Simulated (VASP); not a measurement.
Input of a VASP 6.6.1 run:

INCAR

```
  PREC = Accurate
  ENCUT = 600
  EDIFF = 1E-6
  ISMEAR = 0
  SIGMA = 0.01
  LREAL = False
  LASPH = True
  NELM = 120
  ALGO = Normal
  ISIF = 2
  LWAVE = False
  LCHARG = False
  GGA = PE
  NBANDS = 16
  GGA_COMPAT = False
```

Contents of KPOINTS:

```
regular mesh
0
Gamma
  12 12 6
```

POSCAR

```
BN
1.0
    2.5360000000      0.0000000000      0.0000000000
   -1.2680000000      2.1962404240      0.0000000000
    0.0000000000      0.0000000000      4.1990000000
B N
2 2
Direct
    0.6666670000      0.3333330000      0.0000000000
    0.3333330000      0.6666670000      0.5000000000
    0.6666670000      0.3333330000      0.3750000000
    0.3333330000      0.6666670000      0.8750000000
```

Potentials or basis: VASP PAW PBE potentials, release 64 (B, N).

Run with:

```sh
$ cat potpaw_PBE.64/B/POTCAR potpaw_PBE.64/N/POTCAR > POTCAR
$ mpirun -np 1 vasp_std > vasp.out
```

Task: What does it give for the pressure?

Result: 8.0 GPa.

Task: Estimate the band gap on the k mesh.

Result: 5.20 eV (least direct gap 8.35 eV).

Task: What does it give for the largest force?

Result: 0.058 eV/Å.

Stress tensor (GPa, compression positive):
```
8.40 0.00 0.00
0.00 8.40 0.00
0.00 0.00 7.19
```

Caveat: the cell stands under pressure. A k mesh can miss the band edges.

Timing: the PBE single point behind this (4 atoms in its input) took 26 s of wall time on one MPI rank of Intel Xeon (Emerald Rapids). The host was shared with other jobs.
